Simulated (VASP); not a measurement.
Wanted: the native input for a VASP 6.6.1 run.

* Task: single point
* Functional: PBE
* Potentials or basis: VASP PAW PBE potentials, release 64 (Si, C)
* Cutoff: 600 eV
* k mesh: 10 × 6 × 6
* Occupations: gaussian, width 0.05 eV
* Spin: no spin polarisation
* Dipole correction: no
* Further INCAR settings: ALGO = Normal; EDIFF = 1e-06; NBANDS = 26

The structure of SiC lies in POSCAR:

```
SiC
1.0
   -3.0920366051      0.0000000000      0.0000000000
    0.0000000000      0.0000000000     -5.0738984830
    0.0000000000     -5.3555644989      0.0000000000
Si C
4 4
Direct
    0.4865328829      0.9954360994      0.1666666667
    0.0111612709      0.9954360994      0.6666666667
   -0.0111612709      0.4954360994      0.3333333333
    0.5134671171      0.4954360994      0.8333333333
    0.4899891893      0.6195639006      0.1666666667
    0.0121147600      0.6195639006      0.6666666667
   -0.0121147600      0.1195639006      0.3333333333
    0.5100108107      0.1195639006      0.8333333333
```

This cell differs from its parent crystal: atoms displaced along several vibrational modes.

One way to write it, as run:

INCAR

```
ALGO     = Normal         # electronic algorithm
EDIFF    = 1E-6           # SCF threshold, eV
ENCUT    = 600            # plane-wave cutoff, eV
GGA      = PE             # functional
GGA_COMPAT= False        
ISIF     = 2              # what is computed and relaxed
ISMEAR   = 0              # smearing method
LASPH    = True           # aspherical terms in the spheres
LCHARG   = False          # write CHGCAR
LREAL    = False          # projectors in reciprocal space
LWAVE    = False          # write WAVECAR
NBANDS   = 26             # bands
NELM     = 120            # most SCF steps
PREC     = Accurate       # precision mode
SIGMA    = 0.05           # smearing width, eV
```

KPOINTS

```
k-points
0
Gamma
  10 6 6
```

Potentials or basis: VASP PAW PBE potentials, release 64 (Si, C).

Run with:

```console
$ cat potpaw_PBE.64/Si/POTCAR potpaw_PBE.64/C/POTCAR > POTCAR
$ mpirun -np 1 vasp_std > vasp.out
```

Results of the run:

```json
{
  "Pressure": "-0.2 GPa",
  "Largest force": "0.285 eV/Å",
  "Band gap on the k mesh": "2.33 eV"
}
```

Caveat: the cell differs from its parent crystal (atoms displaced along several vibrational modes).

Run time: 10 min on 1 thread of Oxide Virtual Turin-like Processor (shared host), peak memory 0.36 GiB.
